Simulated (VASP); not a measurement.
Set up this calculation in VASP 6.6.1, as the native input.

```yaml
Task: single point
Functional: PBE
Potentials_or_basis: VASP PAW PBE potentials, release 64 (In_d, Sb)
Cutoff: 520 eV
k_mesh: 2 × 2 × 2, shifted
Occupations: fermi-dirac, width 0.0689 eV
Spin: no spin polarisation
Dipole_correction: no
Further_INCAR_settings: LREAL = Auto; ALGO = Normal; EDIFF = 1e-06; NBANDS = 86
```

The structure of InSb lies in POSCAR:

```
InSb
1.0
    0.0000000000      6.1877359679     -6.1877359679
   -6.1877359679      0.0000000000     -6.1877359679
   -6.1877359679      6.1877359679      0.0000000000
In Sb
8 8
Direct
    0.5037104065      0.4964557337     -0.0000947035
   -0.0012573258      0.5014824511      0.0002003964
    0.5001455324     -0.0003371993      0.0002222946
   -0.0004862845      0.0027982771     -0.0059073303
    0.5020457428      0.4964039377      0.5006935519
   -0.0011926818      0.4979018200      0.5028158952
    0.5023564380      0.0012017319      0.4971908976
   -0.0056453605      0.0003494008      0.5038346846
    0.7493664927      0.7501247668      0.2531565678
    0.2511164840      0.7475665613      0.2491614878
    0.7486123396      0.2494316997      0.2490881169
    0.2499276808      0.2489181032      0.2528726998
    0.7489591547      0.7541143520      0.7459869852
    0.2478429118      0.7510954773      0.7554681590
    0.7523816504      0.2492069810      0.7497606595
    0.2520982647      0.2530724498      0.7454900345
```

This cell differs from its parent crystal: dynamics (nve) at 800 K, volume x 1.02, from the last frame before.

These files were run (other wordings do the same):

INCAR

```
PREC = Accurate ; ENCUT = 520
EDIFF = 1E-6 ; ISMEAR = -1
SIGMA = 0.0689 ; LREAL = Auto
LASPH = True ; NELM = 100
ALGO = Normal ; ISIF = 2
LWAVE = False ; LCHARG = False
GGA = PE ; NBANDS = 86
```

KPOINTS

```
Automatic mesh
0
Gamma
  2 2 2
  0.5 0.5 0.5
```

Potentials or basis: VASP PAW PBE potentials, release 64 (In_d, Sb).

Run with:

```bash
$ cat potpaw_PBE.64/In_d/POTCAR potpaw_PBE.64/Sb/POTCAR > POTCAR
$ mpirun -np 1 vasp_std > vasp.out
```

Results of the run:

```
Pressure               : -1.2 GPa
Largest force          : 0.185 eV/Å
Band gap on the k mesh : zero (filled and empty bands touch)
```

Caveat: the k points lie up to 0.44 Å⁻¹ apart; the atoms stand as in a frame of molecular dynamics; semilocal functionals underestimate gaps, so a narrow gap can read as zero; spin-orbit coupling is left out, which moves the levels of the heavy elements.

It took 37 min on 1 thread of Intel Xeon 8259CL (shared host), peak memory 0.9 GiB.
